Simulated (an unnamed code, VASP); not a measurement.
## One calculation of GaN, two programs

File INCAR:

```
SYSTEM = GaN
  PREC = Accurate
  ENCUT = 520
  EDIFF = 1E-6
  ISMEAR = 0
  SIGMA = 0.05
  LREAL = .FALSE.
  LASPH = .TRUE.
  NELM = 80
  ALGO = Normal
  ISIF = 2
  LWAVE = .FALSE.
  LCHARG = .TRUE.
  GGA = CA
  LELF = .TRUE.
  LVHAR = .TRUE.
  NBANDS = 46
```

File KPOINTS:

```
regular mesh
0
G
  10 10 3
  0 0 0
```

The input POSCAR:

```
GaN
1.0
   -3.1799996605      0.0000000000      0.0000000000
   -1.5899998302     -2.7539604900      0.0000000000
    0.0000000000      0.0000000000     10.3320000000
Ga N
4 4
Direct
    0.3333333333      0.3333333333      0.0000000000
    0.3333333333      0.3333333333      0.5000000000
    0.6666666667      0.6666666667      0.2500000000
    0.6666666667      0.6666666667      0.7500000000
    0.3333333333      0.3333333333      0.1875000000
    0.3333333333      0.3333333333      0.6875000000
    0.6666666667      0.6666666667      0.4375000000
    0.6666666667      0.6666666667      0.9375000000
```

Input for the unnamed code:

```yaml
crystal:
  lattice:
    - [-3.1799996605, 0.0, 0.0]
    - [-1.5899998302, -2.75396049, 0.0]
    - [0.0, 0.0, 10.332]
  atoms:
    - { symbol: Ga, position: [0.3333333333, 0.3333333333, 0.0] }
    - { symbol: Ga, position: [0.3333333333, 0.3333333333, 0.5] }
    - { symbol: Ga, position: [0.6666666667, 0.6666666667, 0.25] }
    - { symbol: Ga, position: [0.6666666667, 0.6666666667, 0.75] }
    - { symbol: "N", position: [0.3333333333, 0.3333333333, 0.1875] }
    - { symbol: "N", position: [0.3333333333, 0.3333333333, 0.6875] }
    - { symbol: "N", position: [0.6666666667, 0.6666666667, 0.4375] }
    - { symbol: "N", position: [0.6666666667, 0.6666666667, 0.9375] }
basis:
  ecutwfc: 420
kpoints:
  mp_grid: { grid: [10, 10, 3] }
hamiltonian:
  xc: lda
scf:
  occupations: { method: gaussian, width: 0.05 }
output:
  forces: true
  stress: true
  eigenvalues: true
  write_density: true
  write_potential: true
  elf: true
  volumetric_format: npy
```

Alike in both runs: task single point; functional LDA; k mesh 10 × 10 × 3; occupations gaussian, width 0.05 eV; no spin polarisation.

|  | VASP | unnamed code |
| --- | --- | --- |
| version | VASP 6.6.1 | unnamed code |
| potentials or method | VASP PAW LDA potentials, release 64 (Ga_d, N) | scalar-relativistic, plane waves, PAW |
| plane-wave cutoff (eV) | 520 | 420 |
| valence electrons in the cell | 72 | 72 |

The unnamed code gave:

| Item | Value |
| --- | --- |
| gap on the k mesh at the Fermi level (eV) | 1.97 |
| least direct gap on the mesh (eV) | 1.97 |
| pressure (GPa) | -4.5 |
| traceless stress, the component that is largest in VASP (GPa) | 1.42 |
| rms of the force components (eV/Å) | 0.073 |

Problem. What did VASP give for the same quantities?

Solution. gap on the k mesh at the Fermi level (eV): 1.99; least direct gap on the mesh (eV): 1.99; pressure (GPa): -3.5; traceless stress, the component that is largest in VASP (GPa): 1.45; rms of the force components (eV/Å): 0.074.

LDA's correlation is that of Perdew and Zunger in VASP and of Perdew and Wang (1992) in the unnamed code. Atom by atom the forces differ by 0.001 eV/Å (rms over components).

How long it took:

- unnamed code: 6.8 s of wall time on 2 threads of an Arm Neoverse V1, started by `dft run input.yaml --threads 2 --pin off --max-ram 5120MiB --backend cpu --events-out ev --progress --plain --runs-dir out`.

Each time is that of a single run on a shared host, so it is rough. A time includes anything else that the run computed. The unnamed code was a development build. These times show the scale of the cost.
